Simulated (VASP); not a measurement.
# Si5P3 in VASP: further runs

Runs on Si5P3. Level: PBE. Tasks: single point.

Everything below comes from runs of VASP 6.6.1. Logs are shortened: lines on timing, memory, paths and dates and some standing lists are left out, and cuts for length are marked.

**1. The cell of the first run**

The cell holds a disordered packing, 16 atoms: a = 6.216 Å, b = 6.143 Å, c = 6.064 Å, α = 89.46°, β = 90.21°, γ = 89.37°.

**2. Single point, PBE**

Contents of INCAR:

```
  ALGO = Normal
  EDIFF = 1E-6
  ENCUT = 400
  GGA = PE
  GGA_COMPAT = False
  ISIF = 2
  ISMEAR = -1
  ISYM = -1
  LASPH = True
  LCHARG = False
  LREAL = Auto
  LWAVE = False
  NBANDS = 49
  NELM = 120
  PREC = Accurate
  SIGMA = 0.1241
```

Contents of KPOINTS:

```
explicit points
1
Reciprocal
  0.25000000   0.25000000   0.25000000 1
```

Contents of POSCAR:

```
Si5P3
1.0
    6.2157380000      0.0340420000     -0.0111490000
    0.0340420000      6.1431130000      0.0288260000
   -0.0111490000      0.0288260000      6.0640340000
Si P
10 6
Direct
    0.7382199848      0.0495144676      0.4384772761
   -0.0521282518      0.6423937516      0.4830758172
    0.0127950006      0.9537701386      0.7552797813
    0.1504901045      0.3669425917      0.7555405077
    0.6733119585      0.7669554552      0.6890684480
    0.3034330582      0.0547503132      0.5659880440
    0.8382518885      0.3679275358      0.1888156945
    0.4749958022      0.4885611710      0.2245095367
    0.2128191851      0.1932165420      0.1738069181
    0.5527281767      0.3909276241      0.5948954915
    0.0033458392      0.8888230311      0.2185104981
    0.8047585963      0.2700932753      0.8312945714
    0.9488687644      0.6556691008      0.9254573144
    0.4615539030      0.8266717941      0.3238582144
    0.3472443903      0.6405110898      0.8699821035
    0.5763590385      0.0603203238      0.0477353909
```

Potentials or basis: VASP PAW PBE potentials, release 64 (Si, P).

On the command line:

```sh
$ cat potpaw_PBE.64/Si/POTCAR potpaw_PBE.64/P/POTCAR > POTCAR
$ mpirun -np 1 vasp_std > vasp.out
```

OUTCAR:

```text
EDIFF = 1E-6
   ENCUT = 400
   GGA = PE
   ISIF = 2
   ISMEAR = -1
   ISYM = -1
   LASPH = True
   LREAL = Auto
   NELM = 120
   PREC = Accurate

 ion  position               nearest neighbor table
   1  0.738  0.050  0.438-  14 2.32   5 2.34  11 2.34   7 2.55  16 2.57  10 2.57   3 2.62  12 2.78
                             6 2.81   2 2.82
   2  0.948  0.642  0.483-  11 2.23   5 2.25   7 2.56   3 2.57   4 2.66  13 2.68   1 2.82  10 2.99

   3  0.013  0.954  0.755-  13 2.14   6 2.23  12 2.37   5 2.45   2 2.57   1 2.62   4 2.69  11 2.83
                            15 2.90
   4  0.150  0.367  0.756-  15 2.21  12 2.28  13 2.40   6 2.43   2 2.66   3 2.69  10 2.69   9 2.77

   5  0.673  0.767  0.689-   2 2.25  13 2.32   1 2.34  15 2.44   3 2.45  10 2.51  14 2.59  16 2.90
                             6 2.97
   6  0.303  0.055  0.566-   3 2.23  14 2.26   4 2.43   9 2.58  10 2.60   1 2.81   5 2.97  11 3.00

   7  0.838  0.368  0.189-  12 2.26   8 2.38  13 2.48   1 2.55   9 2.56   2 2.56  16 2.65  10 3.04

   8  0.475  0.489  0.225-  14 2.17  10 2.37   7 2.38  15 2.46   9 2.47  16 2.91
   9  0.213  0.193  0.174-  11 2.30   8 2.47  16 2.52   7 2.56   6 2.58   4 2.77  14 2.86
  10  0.553  0.391  0.595-  12 2.24   8 2.37   5 2.51   1 2.57   6 2.60  15 2.60   4 2.69   2 2.99
                             7 3.04
  11  0.003  0.889  0.219-   2 2.23   9 2.30  13 2.32   1 2.34   3 2.83  14 2.94   6 3.00
  12  0.805  0.270  0.831-  10 2.24   7 2.26   4 2.28  16 2.33   3 2.37  13 2.61   1 2.78
  13  0.949  0.656  0.925-   3 2.14  11 2.32   5 2.32   4 2.40   7 2.48  15 2.50  12 2.61   2 2.68

  14  0.462  0.827  0.324-   8 2.17   6 2.26  16 2.31   1 2.32   5 2.59   9 2.86  11 2.94
  15  0.347  0.641  0.870-   4 2.21   5 2.44   8 2.46  13 2.50  10 2.60   3 2.90
  16  0.576  0.060  0.048-  14 2.31  12 2.33   9 2.52   1 2.57   7 2.65   5 2.90   8 2.91

IMPORTANT INFORMATION: All symmetrisations will be switched off!
NOSYMM: (Re-)initialisation of all symmetry stuff for point group C_1.

----------------------------------------------------------------------------------------

                                     Primitive cell

  volume of cell :     231.5360

  direct lattice vectors                    reciprocal lattice vectors
     6.215738000  0.034042000 -0.011149000     0.160887371 -0.000892964  0.000300043
     0.034042000  6.143113000  0.028826000    -0.000892964  0.162792505 -0.000775492
    -0.011149000  0.028826000  6.064034000     0.000300043 -0.000775492  0.164910965

  length of vectors
     6.215841218  6.143274951  6.064112762     0.160890128  0.162796801  0.164913061

  position of ions in fractional coordinates (direct lattice)
     0.738219985  0.049514468  0.438477276
     0.947871748  0.642393752  0.483075817
     0.012795001  0.953770139  0.755279781
     0.150490105  0.366942592  0.755540508
     0.673311959  0.766955455  0.689068448
     0.303433058  0.054750313  0.565988044
[... 8 lines left out ...]
     0.347244390  0.640511090  0.869982104
     0.576359039  0.060320324  0.047735391

  ion indices of the primitive-cell ions
   primitive index   ion index
                 1           1
                 2           2
                 3           3
                 4           4
                 5           5
                 6           6
[... 8 lines left out ...]
                15          15
                16          16

----------------------------------------------------------------------------------------

 KPOINTS: explicit points

Read explicit list of k-points.

 Found      1 k-points:

 Following reciprocal coordinates:
            Coordinates               Weight
  0.250000  0.250000  0.250000      1.000000
   k-points           NKPTS =      1   k-points in BZ     NKDIM =      1   number of bands    NBANDS=     49
   number of dos      NEDOS =    301   number of ions     NIONS =     16
   total plane-waves  NPLWV =  67200
   dimension x,y,z NGX =    42 NGY =   40 NGZ =   40
   dimension x,y,z NGXF=    84 NGYF=   80 NGZF=   80
   ions per type =              10   6
   NGX,Y,Z   is equivalent  to a cutoff of  11.23, 10.82, 10.97 a.u.
   NGXF,Y,Z  is equivalent  to a cutoff of  22.47, 21.65, 21.93 a.u.
 SYSTEM =  unknown system
   PREC   = accura    normal or accurate (medium, high low for compatibility)
   ISTART =      0    job   : 0-new  1-cont  2-samecut
   ICHARG =      2    charge: 1-file 2-atom 10-const
   ISPIN  =      1    spin polarized calculation?
   LNONCOLLINEAR =      F non collinear calculations
   LSORBIT =      F    spin-orbit coupling
   LASPH  =      T    aspherical Exc in radial PAW
   ENCUT  =  400.0 eV  29.40 Ry    5.42 a.u.  10.14 10.02  9.89*2*pi/ulx,y,z
   NELM   =    120;   NELMIN=  2; NELMDL= -5     # of ELM steps
   EDIFF  = 0.1E-05   stopping-criterion for ELM
   LREAL  =      T    real-space projection
   EDIFFG = 0.1E-04   stopping-criterion for IOM
   NSW    =      0    number of steps for IOM
   IBRION =     -1    ionic relax: 0-MD 1-quasi-New 2-CG
   NFREE  =      0    steps in history (QN), initial steepest desc. (CG)
   ISIF   =      2    stress and relaxation
   ISYM   =     -1    0-nonsym 1-usesym 2-fastsym
   POTIM  = 0.5000    time-step for ionic-motion
   TEBEG  =    0.0;   TEEND  =   0.0 temperature during run
   PSTRESS=    0.0 pullay stress
   NELECT =      70.0000    total number of electrons
   NUPDOWN=      -1.0000    fix difference up-down
   EMIN   =  10.00;   EMAX   =-10.00  energy-range for DOS
   EFERMI =   0.00;   METHOD = LEGACY
   ISMEAR =    -1;   SIGMA  =   0.12  broadening in eV -4-tet -1-fermi 0-gaus
   EFERMI_NEDOS =   21; number of points for ismear=-14 and -15
   IALGO  =     38    algorithm
   IMIX   =      4    mixing-type and parameters
     AMIX     =   0.40;   BMIX     =  1.00
     AMIX_MAG =   1.60;   BMIX_MAG =  1.00
  volume/ion in A,a.u.               =      14.47        97.66
  Fermi-wavevector in a.u.,A,eV,Ry     =   1.098756  2.076348 16.425841  1.207265
  Thomas-Fermi vector in A             =   2.235139
   LORBIT       =      0    0 simple, 1 ext, 2 COOP (PROOUT), +10 PAW based schemes
   GGA     = PE    functional components
   LHFCALC =     F    Hartree Fock is set to
   AEXX    =    0.0000 exact exchange contribution
   IVDW    =     0    specifies the selected vdW correction
   LEPSILON=     F    determine dielectric tensor
   LRPA    =     F    only Hartree local field effects (RPA)
 non-spin polarized calculation
  energy-cutoff  :      400.00
  volume of cell :      231.54
 maximum number of plane-waves:      4205
 NGX is ok and might be reduce to    40

 number of electron      69.9999998 magnetization

 Free energy of the ion-electron system (eV)
  ---------------------------------------------------
  ext. energy  EPLUGINS =         0.00000000
  ---------------------------------------------------
  free energy    TOTEN  =       -79.41850786 eV

  energy without entropy =      -79.30244308  energy(sigma->0) =      -79.36047547

 E-fermi :   9.5751     XC(G=0): -11.1081

 val. band max:        9.2228290310   @ k =   0.2500   0.2500   0.2500
 cond. band min:       9.9311161918   @ k =   0.2500   0.2500   0.2500
 fundamental gap:      0.7082871608
 Fermi energy:         9.5751497801

 k-point     1 :       0.2500    0.2500    0.2500
  band No.  band energies     occupation
      1      -5.6835      2.00000
      2      -4.5575      2.00000
      3      -3.6937      2.00000
      4      -3.1726      2.00000
      5      -2.4252      2.00000
      6      -1.5570      2.00000
[... 39 lines left out ...]
     46      12.9139      0.00000
     47      13.1218      0.00000
 [bands above 47 left out]

------------------------ aborting loop because EDIFF is reached ----------------------------------------

  FORCE on cell =-STRESS in cart. coord.  units (eV):
  Direction    XX          YY          ZZ          XY          YZ          ZX
  --------------------------------------------------------------------------------------
  -------------------------------------------------------------------------------------
  Total       19.3224310     24.5407809     16.5261110     14.3438344     12.0361092      4.5957016
  in kB      133.7069115    169.8167290    114.3570008     99.2561336     83.2871904     31.8012300
  external PRESSURE =     139.2935471 kB  Pullay stress =       0.0000000 kB

 VOLUME and BASIS-vectors are now :
 -----------------------------------------------------------------------------
  energy-cutoff  :      400.00
  volume of cell :      231.54
      direct lattice vectors                 reciprocal lattice vectors
     6.215738000  0.034042000 -0.011149000     0.160887371 -0.000892964  0.000300043
     0.034042000  6.143113000  0.028826000    -0.000892964  0.162792505 -0.000775492
    -0.011149000  0.028826000  6.064034000     0.000300043 -0.000775492  0.164910965

 POSITION                                       TOTAL-FORCE (eV/Angst)
 -----------------------------------------------------------------------------------
      4.58538      0.34194      2.65214         0.068487      0.704508     -0.405386
      5.90821      3.99249      2.93734         2.029297     -1.479143     -0.724019
      0.10358      5.88132      4.60739        -0.258531      0.942444     -0.711259
      0.93947      2.28107      4.59052         0.571983      0.138062     -1.043673
      4.20356      4.75428      4.19314        -2.383894      0.059768      1.857777
      1.88161      0.36298      3.43037         1.460978      1.105501     -0.243800
[... 8 lines left out ...]
      2.17049      3.97163      5.29019         1.440306      0.789199      0.638142
      3.58402      0.39155      0.28478        -1.128701     -0.525815     -0.672136
 -----------------------------------------------------------------------------------
    total drift:                               -0.000627     -0.001156     -0.003335

  FREE ENERGIE OF THE ION-ELECTRON SYSTEM (eV)
  ---------------------------------------------------
  free  energy   TOTEN  =       -79.4185078629 eV

  energy  without entropy=      -79.3024430777  energy(sigma->0) =      -79.36047547
```

Wall time 37 s (1 thread of Intel Xeon 8259CL, shared host); peak memory 0.23 GiB.

Results:

- Free energy: -79.4185 eV
- Pressure: 13.9 GPa
- Largest force: 3.023 eV/Å

Forces in eV/Å, atoms in the order of the input:
```
Si   0.068  0.705 -0.405
Si   2.029 -1.479 -0.724
Si  -0.259  0.942 -0.711
Si   0.572  0.138 -1.044
Si  -2.384  0.060  1.858
Si   1.461  1.106 -0.244
Si  -0.265  0.618  1.151
Si  -0.291 -0.312 -0.991
Si   0.180 -0.118 -0.699
Si  -1.126 -0.505  0.450
P    0.794 -0.793 -0.165
P   -0.073 -0.684  0.147
P   -0.546 -0.623  1.936
P   -0.474  0.683 -0.526
P    1.440  0.789  0.638
P   -1.129 -0.526 -0.672
```

Levels at points of the mesh, in eV from the Fermi level:
```tsv
k point	band 31	band 32	band 33	band 34	band 35	band 36	band 37	band 38	band 39	band 40
(0.25, 0.25, 0.25)	-1.36	-1.08	-0.89	-0.81	-0.35	0.36	0.69	1.28	1.57	1.96
```

Caveat: the atoms stand as in a frame of molecular dynamics.

**3. Single point, PBE**

Contents of INCAR:

```
ALGO = Normal
EDIFF = 1E-6
ENCUT = 400
GGA = PE
GGA_COMPAT = F
ISIF = 2
ISMEAR = -1
ISYM = -1
LASPH = T
LCHARG = F
LREAL = Auto
LWAVE = F
NBANDS = 49
NELM = 120
PREC = Accurate
SIGMA = 0.1241
```

KPOINTS is that of step 2.

Contents of POSCAR:

```
Si5P3
1.0
    6.2157380000      0.0340420000     -0.0111490000
    0.0340420000      6.1431130000      0.0288260000
   -0.0111490000      0.0288260000      6.0640340000
Si P
10 6
Direct
    0.6731765673      0.0380004549      0.3221617564
    0.0498291414      0.7171784033      0.4662368582
    0.0895839177      0.8826942829      0.7777235790
    0.1117411663      0.3137164301      0.7328324037
    0.6522294974      0.7595526518      0.6933682829
    0.3695813247      0.0338994049      0.5622645384
    0.8786312853      0.4316067830      0.2331712459
    0.5231983638      0.4264365668      0.1955964756
    0.1919718343      0.1941269446      0.2584173160
    0.5427082491      0.3800740449      0.6212904875
   -0.0085675531      0.9253680918      0.1831298802
    0.7649304326      0.1630542632      0.8372814214
    0.9192677237      0.5841371490      0.8982437398
    0.4022512491      0.8188354233      0.2528630198
    0.3812683846      0.6029560561      0.8853006019
    0.3622365387      0.0954963432     -0.0800695053
```

Potentials or basis: VASP PAW PBE potentials, release 64 (Si, P).

On the command line:

```sh
$ cat potpaw_PBE.64/Si/POTCAR potpaw_PBE.64/P/POTCAR > POTCAR
$ mpirun -np 1 vasp_std > vasp.out
```

It took 36 s on 1 thread of Intel Xeon 8259CL, shared host; peak memory 0.22 GiB.

It converged, with:

```yaml
Free_energy: -79.3849 eV
Pressure: 15.4 GPa
Largest_force: 3.589 eV/Å
```

Forces in eV/Å, atoms in the order of the input:
```
Si   0.565  0.196 -0.327
Si  -0.903 -2.962 -1.816
Si  -0.672  0.677  2.662
Si  -0.121  1.238 -0.768
Si   1.231  0.257 -0.086
Si   0.543  0.434 -1.406
Si   1.677  1.188  0.801
Si  -1.580  0.301  0.490
Si   0.479  1.340  0.367
Si  -0.116  0.202 -0.538
P   -1.405 -0.615 -0.324
P    0.905 -0.719 -0.213
P   -0.685 -0.129  0.110
P    0.235 -1.658 -0.655
P   -0.770 -0.324  0.194
P    0.616  0.573  1.509
```

Stress tensor (GPa, compression positive):
```
10.98 15.24  8.17
15.24 14.72  8.60
 8.17  8.60 20.48
```

Levels at points of the mesh, in eV from the Fermi level:
| k point | band 31 | band 32 | band 33 | band 34 | band 35 | band 36 | band 37 | band 38 | band 39 | band 40 |
| --- | --- | --- | --- | --- | --- | --- | --- | --- | --- | --- |
| (0.25, 0.25, 0.25) | -1.49 | -1.32 | -1.13 | -1.01 | -0.39 | 0.41 | 0.68 | 1.01 | 1.46 | 1.77 |

Caveat: the atoms stand as in a frame of molecular dynamics.
